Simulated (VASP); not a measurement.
# CaSe in VASP: notebook

Aim: see how the results for CaSe move with the level of theory and the settings. Levels: PBE0, PBE, r2SCAN. Tasks: single point.

Program: VASP 6.6.1. These are calculated values, not measurements. Logs are shortened: lines on timing, memory, paths and dates and some standing lists are left out, and cuts for length are marked.

**1. The cell of the first run**

It takes space group Fm-3m (No. 225, cubic). The conventional cell has a = 5.990 Å, b = 5.990 Å, c = 5.990 Å, α = 90.00°, β = 90.00°, γ = 90.00°. Within 3.9 Å of Se (site symmetry m-3m) lie 6 Ca at 2.99 Å. Within 3.9 Å of Ca (site symmetry m-3m) lie 6 Se at 2.99 Å.

**2. Single point, PBE0**

POSCAR reads:

```
CaSe
1.0
    0.0000000000      2.9948991977      2.9948991977
    2.9948991977      0.0000000000      2.9948991977
    2.9948991977      2.9948991977      0.0000000000
Se Ca
1 1
Direct
    0.5000000000      0.5000000000      0.5000000000
    0.0000000000      0.0000000000      0.0000000000
```

INCAR.step1 reads:

```
SYSTEM = CaSe
PREC = Accurate
ENCUT = 520
EDIFF = 1E-5
ISMEAR = -1
SIGMA = 0.05
LREAL = .False.
LASPH = .True.
NELM = 100
ALGO = Normal
ISIF = 2
LWAVE = .True.
LCHARG = .False.
GGA = PE
NBANDS = 15
```

INCAR.step2 reads:

```
SYSTEM = CaSe
PREC = Accurate
ENCUT = 520
EDIFF = 1E-7
ISMEAR = -1
SIGMA = 0.05
LREAL = .False.
LASPH = .True.
NELM = 100
ALGO = Normal
ISIF = 2
LWAVE = .False.
LCHARG = .False.
GGA = PE
LHFCALC = .True.
AEXX = 0.25
PRECFOCK = Normal
ISTART = 1
NBANDS = 15
```

KPOINTS reads:

```
Automatic mesh
0
Gamma
  6 6 6
  0 0 0
```

Potentials or basis: VASP PAW PBE potentials, release 64 (Se, Ca_sv).

On the command line:

```console
cat potpaw_PBE.64/Se/POTCAR potpaw_PBE.64/Ca_sv/POTCAR > POTCAR
cp INCAR.step1 INCAR
mpirun -np 1 vasp_std > vasp.out
cp INCAR.step2 INCAR
mpirun -np 1 vasp_std > vasp.out
```

OUTCAR:

```text
SYSTEM = CaSe
   PREC = Accurate
   ENCUT = 520
   EDIFF = 1E-7
   ISMEAR = -1
   LREAL = .False.
   LASPH = .True.
   NELM = 100
   ISIF = 2
   GGA = PE
   LHFCALC = .True.
   AEXX = 0.25
   PRECFOCK = Normal
   ISTART = 1

 ion  position               nearest neighbor table
   1  0.500  0.500  0.500-
   2  0.000  0.000  0.000-

  LATTYP: Found a face centered cubic cell.
 ALAT       =     5.9897983954

  Lattice vectors:

 A1 = (   0.0000000000,   2.9948991977,   2.9948991977)
 A2 = (   2.9948991977,   0.0000000000,   2.9948991977)
 A3 = (   2.9948991977,   2.9948991977,   0.0000000000)

Analysis of symmetry for initial positions (statically):
=====================================================================
 Subroutine PRICEL returns:
 Original cell was already a primitive cell.

 Routine SETGRP: Setting up the symmetry group for a
 face centered cubic supercell.

 Subroutine GETGRP returns: Found 48 space group operations
 (whereof 48 operations were pure point group operations)
 out of a pool of 48 trial point group operations.

The static configuration has the point symmetry O_h .

Analysis of symmetry for dynamics (positions and initial velocities):
=====================================================================
 Subroutine PRICEL returns:
 Original cell was already a primitive cell.

 Routine SETGRP: Setting up the symmetry group for a
 face centered cubic supercell.

 Subroutine GETGRP returns: Found 48 space group operations
 (whereof 48 operations were pure point group operations)
 out of a pool of 48 trial point group operations.

The dynamic configuration has the point symmetry O_h .

 Subroutine INISYM returns: Found 48 space group operations
 (whereof 48 operations are pure point group operations),
 and found     1 'primitive' translations

----------------------------------------------------------------------------------------

                                     Primitive cell

  volume of cell :      53.7250

  direct lattice vectors                    reciprocal lattice vectors
     0.000000000  2.994899198  2.994899198    -0.166950527  0.166950527  0.166950527
     2.994899198  0.000000000  2.994899198     0.166950527 -0.166950527  0.166950527
     2.994899198  2.994899198  0.000000000     0.166950527  0.166950527 -0.166950527

  length of vectors
     4.235427063  4.235427063  4.235427063     0.289166795  0.289166795  0.289166795

  position of ions in fractional coordinates (direct lattice)
     0.500000000  0.500000000  0.500000000
     0.000000000  0.000000000  0.000000000

  ion indices of the primitive-cell ions
   primitive index   ion index
                 1           1
                 2           2

----------------------------------------------------------------------------------------

 KPOINTS: Automatic mesh

Automatic generation of k-mesh.
 Grid dimensions read from file:
 generate k-points for:    6    6    6

 Generating k-lattice:

  Cartesian coordinates                     Fractional coordinates (reciprocal lattice)
    -0.027825088  0.027825088  0.027825088     0.166666667  0.000000000  0.000000000
     0.027825088 -0.027825088  0.027825088     0.000000000  0.166666667  0.000000000
     0.027825088  0.027825088 -0.027825088     0.000000000  0.000000000  0.166666667

  Length of vectors
     0.048194466  0.048194466  0.048194466

  Shift w.r.t. Gamma in fractional coordinates (k-lattice)
     0.000000000  0.000000000  0.000000000

 Subroutine IBZKPT returns following result:
 ===========================================

 Found     16 irreducible k-points:

 Following reciprocal coordinates:
            Coordinates               Weight
  0.000000  0.000000  0.000000      1.000000
  0.166667  0.000000  0.000000      8.000000
  0.333333  0.000000  0.000000      8.000000
  0.500000  0.000000  0.000000      4.000000
  0.166667  0.166667  0.000000      6.000000
  0.333333  0.166667  0.000000     24.000000
[... 8 lines left out ...]
 -0.333333  0.333333  0.166667     24.000000
 -0.333333  0.500000  0.166667     12.000000
   k-points           NKPTS =     16   k-points in BZ     NKDIM =    216   number of bands    NBANDS=     15
   number of dos      NEDOS =    301   number of ions     NIONS =      2
   total plane-waves  NPLWV =  32768
   dimension x,y,z NGX =    32 NGY =   32 NGZ =   32
   dimension x,y,z NGXF=    64 NGYF=   64 NGZF=   64
   ions per type =               1   1
   NGX,Y,Z   is equivalent  to a cutoff of  12.56, 12.56, 12.56 a.u.
   NGXF,Y,Z  is equivalent  to a cutoff of  25.12, 25.12, 25.12 a.u.
 SYSTEM =  CaSe
   PREC   = accura    normal or accurate (medium, high low for compatibility)
   ISTART =      1    job   : 0-new  1-cont  2-samecut
   ICHARG =      0    charge: 1-file 2-atom 10-const
   ISPIN  =      1    spin polarized calculation?
   LNONCOLLINEAR =      F non collinear calculations
   LSORBIT =      F    spin-orbit coupling
   LASPH  =      T    aspherical Exc in radial PAW
   ENCUT  =  520.0 eV  38.22 Ry    6.18 a.u.   7.88  7.88  7.88*2*pi/ulx,y,z
   NELM   =    100;   NELMIN=  2; NELMDL=  0     # of ELM steps
   EDIFF  = 0.1E-06   stopping-criterion for ELM
   LREAL  =      F    real-space projection
   EDIFFG = 0.1E-05   stopping-criterion for IOM
   NSW    =      0    number of steps for IOM
   IBRION =     -1    ionic relax: 0-MD 1-quasi-New 2-CG
   NFREE  =      0    steps in history (QN), initial steepest desc. (CG)
   ISIF   =      2    stress and relaxation
   ISYM   =      3    0-nonsym 1-usesym 2-fastsym
   POTIM  = 0.5000    time-step for ionic-motion
   TEBEG  =    0.0;   TEEND  =   0.0 temperature during run
   PSTRESS=    0.0 pullay stress
   NELECT =      16.0000    total number of electrons
   NUPDOWN=      -1.0000    fix difference up-down
   EMIN   =  10.00;   EMAX   =-10.00  energy-range for DOS
   EFERMI =   0.00;   METHOD = LEGACY
   ISMEAR =    -1;   SIGMA  =   0.05  broadening in eV -4-tet -1-fermi 0-gaus
   EFERMI_NEDOS =   21; number of points for ismear=-14 and -15
   IALGO  =     38    algorithm
   IMIX   =      1    mixing-type and parameters
     AMIX     =   0.40;   BMIX     =  1.00
     AMIX_MAG =   1.60;   BMIX_MAG =  1.00
  volume/ion in A,a.u.               =      26.86       181.28
  Fermi-wavevector in a.u.,A,eV,Ry     =   1.093258  2.065958 16.261857  1.195213
  Thomas-Fermi vector in A             =   2.229540
   LORBIT       =      0    0 simple, 1 ext, 2 COOP (PROOUT), +10 PAW based schemes
   GGA     = PE    functional components
   LHFCALC =     T    Hartree Fock is set to
   PRECFOCK=normal    Normal, Fast or Accurate (Low or Medium for compatibility)
   ENCUT4O =  -1.0   cutoff for four orbital integrals eV
   NKREDX  =     1    reduce k-point grid by
   NKREDY  =     1    reduce k-point grid by
   NKREDZ  =     1    reduce k-point grid by
   AEXX    =    0.2500 exact exchange contribution
   HFSCREEN=    0.0000 screening length (either q_TF or 0.3 A-1)
   HFSCREENC=   0.0000 screening length for correlation (either q_TF or 0.3 A-1)
   ENCUTFOCK=  -1.0 apply spherical cutoff to Coloumb kernel
   IVDW    =     0    specifies the selected vdW correction
   LEPSILON=     F    determine dielectric tensor
   LRPA    =     F    only Hartree local field effects (RPA)
 non-spin polarized calculation
  energy-cutoff  :      520.00
  volume of cell :       53.73
 maximum number of plane-waves:      1464
  NGX = 24; NGY = 24; NGZ = 24

 number of electron      15.9999997 magnetization

 Free energy of the ion-electron system (eV)
  ---------------------------------------------------
  ext. energy  EPLUGINS =         0.00000000
  ---------------------------------------------------
  free energy    TOTEN  =       -11.22969432 eV

  energy without entropy =      -11.22969432  energy(sigma->0) =      -11.22969432

 E-fermi :   2.4104     XC(G=0):  -7.1191

 val. band max:        1.2633331223   @ k =   0.0000   0.0000   0.0000
 cond. band min:       5.0292982267   @ k =   0.5000   0.5000   0.0000
 fundamental gap:      3.7659651043
 Fermi energy:         2.4104482897

 k-point     1 :       0.0000    0.0000    0.0000
  band No.  band energies     occupation
      1     -41.7525      2.00000
      2     -21.2540      2.00000
      3     -21.2540      2.00000
      4     -21.2540      2.00000
      5     -11.5762      2.00000
      6       1.2633      2.00000
      7       1.2633      2.00000
      8       1.2633      2.00000
      9       6.0081      0.00000
     10       6.9303      0.00000
     11       6.9303      0.00000
     12       6.9303      0.00000
     13       7.5396      0.00000
     14       7.5396      0.00000
     15      12.6132      0.00000

 k-point     2 :       0.1667    0.0000    0.0000
  band No.  band energies     occupation
      1     -41.7510      2.00000
      2     -21.2814      2.00000
      3     -21.2554      2.00000
      4     -21.2554      2.00000
      5     -11.4090      2.00000
      6       0.0419      2.00000
      7       0.8925      2.00000
      8       0.8925      2.00000
      9       6.6160      0.00000
     10       7.3215      0.00000
     11       7.3215      0.00000
     12       7.7031      0.00000
     13       8.2334      0.00000
     14       8.2334      0.00000
     15      12.9729      0.00000
[... 221 lines left out ...]
      3     -21.2969      2.00000
      4     -21.2761      2.00000
      5     -10.8564      2.00000
      6      -1.4317      2.00000
      7      -0.6664      2.00000
      8      -0.1284      2.00000
      9       7.6113      0.00000
     10       7.7161      0.00000
     11       8.9767      0.00000
     12       9.2957      0.00000
     13       9.4819      0.00000
     14      10.9120      0.00000
     15      11.8753      0.00000

 k-point    16 :      -0.3333    0.5000    0.1667
  band No.  band energies     occupation
      1     -41.7445      2.00000
      2     -21.3212      2.00000
      3     -21.2974      2.00000
      4     -21.2893      2.00000
      5     -10.8821      2.00000
      6      -1.2097      2.00000
      7      -0.4183      2.00000
      8      -0.3256      2.00000
      9       6.3937      0.00000
     10       8.2879      0.00000
     11       8.7325      0.00000
     12       9.2133      0.00000
     13       9.6291      0.00000
     14      10.1117      0.00000
     15      12.5989      0.00000

------------------------ aborting loop because EDIFF is reached ----------------------------------------

  FORCE on cell =-STRESS in cart. coord.  units (eV):
  Direction    XX          YY          ZZ          XY          YZ          ZX
  --------------------------------------------------------------------------------------
  -------------------------------------------------------------------------------------
  Total       -0.3856989     -0.3856989     -0.3856989     -0.0000000      0.0000000      0.0000000
  in kB      -11.5022368    -11.5022368    -11.5022368     -0.0000000      0.0000000      0.0000000
  external PRESSURE =     -11.5022368 kB  Pullay stress =       0.0000000 kB

 VOLUME and BASIS-vectors are now :
 -----------------------------------------------------------------------------
  energy-cutoff  :      520.00
  volume of cell :       53.73
      direct lattice vectors                 reciprocal lattice vectors
     0.000000000  2.994899198  2.994899198    -0.166950527  0.166950527  0.166950527
     2.994899198  0.000000000  2.994899198     0.166950527 -0.166950527  0.166950527
     2.994899198  2.994899198  0.000000000     0.166950527  0.166950527 -0.166950527

 POSITION                                       TOTAL-FORCE (eV/Angst)
 -----------------------------------------------------------------------------------
      2.99490      2.99490      2.99490         0.000000      0.000000      0.000000
      0.00000      0.00000      0.00000        -0.000000     -0.000000     -0.000000
 -----------------------------------------------------------------------------------
    total drift:                               -0.000000      0.000000      0.000000

  FREE ENERGIE OF THE ION-ELECTRON SYSTEM (eV)
  ---------------------------------------------------
  free  energy   TOTEN  =       -11.2296943247 eV

  energy  without entropy=      -11.2296943247  energy(sigma->0) =      -11.22969432
```

Wall time 42 min (1 thread of Intel Xeon Platinum 8259CL at 2.50GHz (Skylake/Cascade Lake), shared host); peak memory 0.21 GiB.

What came out:

```
Free energy            : -11.2297 eV
Pressure               : -1.2 GPa
Band gap on the k mesh : 3.77 eV (least direct gap 4.74 eV)
```

Caveat: the PAW data sets were made with another functional, which shifts forces and pressure a little.

(Continued in part 2 of 2.)
